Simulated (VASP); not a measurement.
# MgS (P6/mmm) in VASP: relaxation of cell and atoms with PBE

Aim: the relaxation of cell and atoms of MgS with PBE.

Program: VASP 6.6.1. These are calculated values, not measurements. Logs are shortened: lines on timing, memory, paths and dates and some standing lists are left out, and cuts for length are marked.

## 1. The cell of the first run

Symmetry: P6/mmm, No. 191, hexagonal system. Conventional cell: a = 6.586 Å, b = 6.586 Å, c = 4.457 Å, α = 90.00°, β = 90.00°, γ = 120.00°. Within 2.9 Å of Mg (site symmetry 6/mmm) lie 2 S at 2.23 Å. Within 2.9 Å of S (site symmetry 6/mmm) lie 2 Mg at 2.23 Å.

The cell was generated, and may not be a known phase.

## 2. Relaxation of cell and atoms, PBE

File INCAR:

```
  PREC = Accurate
  ENCUT = 840
  EDIFF = 1E-7
  ISMEAR = 0
  SIGMA = 0.02
  LREAL = F
  LASPH = T
  NELM = 120
  ALGO = Normal
  ISIF = 3
  LWAVE = F
  LCHARG = F
  GGA = PE
  IBRION = 2
  NSW = 100
  EDIFFG = -0.01
  GGA_COMPAT = F
  NELMIN = 4
```

File KPOINTS:

```
Automatic mesh
0
Gamma
  6 6 6
```

File POSCAR:

```
MgS
1.0
    6.5860555203      0.0000000000      0.0000000000
   -3.2930277602      5.7036913913      0.0000000000
    0.0000000000      0.0000000000      4.4568978930
Mg S
1 1
Direct
    0.0000000000      0.0000000000      0.0000000000
    0.0000000000      0.0000000000      0.5000000000
```

Potentials or basis: VASP PAW PBE potentials, release 64 (Mg_sv, S).

On the command line:

```
$ cat potpaw_PBE.64/Mg_sv/POTCAR potpaw_PBE.64/S/POTCAR > POTCAR
$ mpirun -np 1 vasp_std > vasp.out
```

OUTCAR:

```text
PREC = Accurate
   ENCUT = 840
   EDIFF = 1E-7
   ISMEAR = 0
   LREAL = F
   LASPH = T
   NELM = 120
   ISIF = 3
   GGA = PE
   IBRION = 2
   NSW = 100
   EDIFFG = -0.01
   NELMIN = 4

 ion  position               nearest neighbor table
   1  0.000  0.000  0.000-   2 2.23   2 2.23
   2  0.000  0.000  0.500-   1 2.23   1 2.23

  LATTYP: Found a hexagonal cell.
 ALAT       =     6.5860555203
 C/A-ratio  =     0.6767173279

  Lattice vectors:

 A1 = (   6.5860555203,   0.0000000000,   0.0000000000)
 A2 = (  -3.2930277602,   5.7036913913,   0.0000000000)
 A3 = (   0.0000000000,   0.0000000000,   4.4568978930)

Analysis of symmetry for initial positions (statically):
=====================================================================
 Subroutine PRICEL returns:
 Original cell was already a primitive cell.

 Routine SETGRP: Setting up the symmetry group for a
 hexagonal supercell.

 Subroutine GETGRP returns: Found 24 space group operations
 (whereof 24 operations were pure point group operations)
 out of a pool of 24 trial point group operations.

The static configuration has the point symmetry D_6h.

Analysis of symmetry for dynamics (positions and initial velocities):
=====================================================================
 Subroutine PRICEL returns:
 Original cell was already a primitive cell.

 Routine SETGRP: Setting up the symmetry group for a
 hexagonal supercell.

 Subroutine GETGRP returns: Found 24 space group operations
 (whereof 24 operations were pure point group operations)
 out of a pool of 24 trial point group operations.

The dynamic configuration has the point symmetry D_6h.

 Subroutine INISYM returns: Found 24 space group operations
 (whereof 24 operations are pure point group operations),
 and found     1 'primitive' translations

----------------------------------------------------------------------------------------

                                     Primitive cell

  volume of cell :     167.4226

  direct lattice vectors                    reciprocal lattice vectors
     6.586055520  0.000000000  0.000000000     0.151835951  0.087662527  0.000000000
    -3.293027760  5.703691391  0.000000000     0.000000000  0.175325054  0.000000000
     0.000000000  0.000000000  4.456897893     0.000000000  0.000000000  0.224371306

  length of vectors
[... 115 lines left out ...]
 Gauss-broadening in eV      SIGMA  =   0.02
  energy-cutoff  :      840.00
  volume of cell :      167.42
 maximum number of plane-waves:      9285
 NGX is ok and might be reduce to    64

--------------------------------------- Ionic step        1  -------------------------------------------

 number of electron      16.0000002 magnetization

 Free energy of the ion-electron system (eV)
  ---------------------------------------------------
  ext. energy  EPLUGINS =         0.00000000
  ---------------------------------------------------
  free energy    TOTEN  =        -6.40397565 eV

  energy without entropy =       -6.40397565  energy(sigma->0) =       -6.40397565

------------------------ aborting loop because EDIFF is reached ----------------------------------------

  FORCE on cell =-STRESS in cart. coord.  units (eV):
  Direction    XX          YY          ZZ          XY          YZ          ZX
  --------------------------------------------------------------------------------------
  -------------------------------------------------------------------------------------
  Total       -0.0273507     -0.0273507      0.0015143      0.0000000     -0.0000000      0.0000000
  in kB       -0.2617371     -0.2617371      0.0144912      0.0000000     -0.0000000      0.0000000
  external PRESSURE =      -0.1696610 kB  Pullay stress =       0.0000000 kB
[... 89 lines left out ...]
  FREE ENERGIE OF THE ION-ELECTRON SYSTEM (eV)
  ---------------------------------------------------
  free  energy   TOTEN  =        -6.4041184905 eV

  energy  without entropy=       -6.4041184905  energy(sigma->0) =       -6.40411849

[... ionic steps 4 to 8 ...]

--------------------------------------- Ionic step        9  -------------------------------------------

 number of electron      15.9999986 magnetization

------------------------ aborting loop because EDIFF is reached ----------------------------------------
[... 67 lines left out ...]
--------------------------------------- Ionic step       11  -------------------------------------------

 number of electron      15.9999987 magnetization

 Free energy of the ion-electron system (eV)
  ---------------------------------------------------
  ext. energy  EPLUGINS =         0.00000000
  ---------------------------------------------------
  free energy    TOTEN  =        -6.40484295 eV

  energy without entropy =       -6.40484295  energy(sigma->0) =       -6.40484295

 E-fermi :  -3.4242     XC(G=0):  -4.0472

 val. band max:       -3.5866622281   @ k =   0.0000   0.0000   0.5000
 cond. band min:      -1.1813432378   @ k =   0.0000   0.0000   0.0000
 fundamental gap:      2.4053189903
 Fermi energy:        -3.4242280929

 k-point     1 :       0.0000    0.0000    0.0000
  band No.  band energies     occupation
      1     -78.7392      2.00000
      2     -45.5496      2.00000
      3     -45.5496      2.00000
      4     -45.3963      2.00000
      5     -13.9892      2.00000
      6      -5.1993      2.00000
      7      -3.8782      2.00000
      8      -3.8782      2.00000
      9      -1.1813      0.00000
     10       2.1658      0.00000
     11       3.4209      0.00000
     12       3.4209      0.00000
[... 331 lines left out ...]
 k-point    24 :       0.3333    0.0000    0.5000
  band No.  band energies     occupation
      1     -78.7392      2.00000
      2     -45.5496      2.00000
      3     -45.5496      2.00000
      4     -45.3973      2.00000
      5     -13.7616      2.00000
      6      -6.5665      2.00000
      7      -3.6485      2.00000
      8      -3.6009      2.00000
      9       0.6650      0.00000
     10       1.2953      0.00000
     11       1.9383      0.00000
     12       3.0376      0.00000

 [... further k-points ...]

------------------------ aborting loop because EDIFF is reached ----------------------------------------

  FORCE on cell =-STRESS in cart. coord.  units (eV):
  Direction    XX          YY          ZZ          XY          YZ          ZX
  --------------------------------------------------------------------------------------
  -------------------------------------------------------------------------------------
  Total        0.0002166      0.0002166      0.0183556     -0.0000000      0.0000000     -0.0000000
  in kB        0.0022007      0.0022007      0.1864983     -0.0000000      0.0000000     -0.0000000
  external PRESSURE =       0.0636332 kB  Pullay stress =       0.0000000 kB
[... 17 lines left out ...]
  FREE ENERGIE OF THE ION-ELECTRON SYSTEM (eV)
  ---------------------------------------------------
  free  energy   TOTEN  =        -6.4048429504 eV

  energy  without entropy=       -6.4048429504  energy(sigma->0) =       -6.40484295

 reached required accuracy - stopping structural energy minimisation
```

OSZICAR:

```text
N       E                     dE             d eps       ncg     rms          rms(c)
DAV:   1     0.755946213210E+02    0.75595E+02   -0.95334E+03   944   0.152E+03
DAV:   2     0.493417782926E+00   -0.75101E+02   -0.69205E+02   840   0.276E+02
DAV:   3    -0.765586096085E+01   -0.81493E+01   -0.80776E+01   884   0.676E+01
[... 109 lines left out ...]
DAV:   6    -0.640484351720E+01   -0.21159E-06   -0.17033E-05   736   0.449E-02    0.575E-03
DAV:   7    -0.640484262433E+01    0.89287E-06   -0.78691E-07   784   0.126E-02    0.269E-03
DAV:   8    -0.640484287686E+01   -0.25253E-06   -0.17327E-07   632   0.595E-03    0.489E-04
DAV:   9    -0.640484304197E+01   -0.16511E-06   -0.82311E-08   688   0.346E-03    0.473E-04
DAV:  10    -0.640484295042E+01    0.91551E-07   -0.83736E-09   460   0.138E-03
  11 F= -.64048430E+01 E0= -.64048430E+01  d E =-.154977E-03
```

It took 16 min on 1 thread of Intel Xeon Platinum 8259CL at 2.50GHz (Skylake/Cascade Lake), shared host; peak memory 0.53 GiB.

Results:

```
Free energy                           : -6.4048 eV
Relaxed cell                          : a = 6.393 Å, b = 6.393 Å, c = 4.456 Å, α = 90.00°, β = 90.00°, γ = 120.00°
Space group after relaxing (to 0.1 Å) : P6/mmm (No. 191)
Energy gained by relaxing             : 0.4 meV/atom
Ionic steps                           : 11
Pressure after relaxing               : 0.0 GPa
Band gap on the k mesh                : 2.41 eV (least direct gap 2.70 eV)
```

The path:
| step | energy change (eV) | largest force (eV/Å) | pressure (GPa) | volume (Å³) |
| --- | --- | --- | --- | --- |
| 1 | 0.0000 | 0.0000 | -0.02 | 167.42 |
| 2 | 0.0000 | 0.0000 | -0.02 | 167.21 |
| 3 | -0.0001 | 0.0000 | -0.02 | 166.56 |
| 4 | -0.0003 | 0.0000 | -0.03 | 165.28 |
| 5 | -0.0006 | 0.0000 | -0.04 | 162.73 |
| 6 | -0.0007 | 0.0000 | -0.07 | 157.68 |
| 7 | -0.0007 | 0.0000 | -0.06 | 159.79 |
| 8 | -0.0007 | 0.0000 | -0.06 | 159.70 |
| 9 | -0.0008 | 0.0000 | -0.05 | 159.41 |
| 10 | -0.0008 | 0.0000 | -0.03 | 158.83 |
| 11 | -0.0009 | 0.0000 | 0.01 | 157.69 |

Final structure:
```
Mg S
1.0
     6.39252    0.00000    0.00000
    -3.19626    5.53609    0.00000
     0.00000    0.00000    4.45583
Mg S
1 1
Direct
  0.00000 0.00000 0.00000
  0.00000 0.00000 0.50000
```

Caveat: the relaxation moved the vacuum too, so the length across it says nothing of the material.
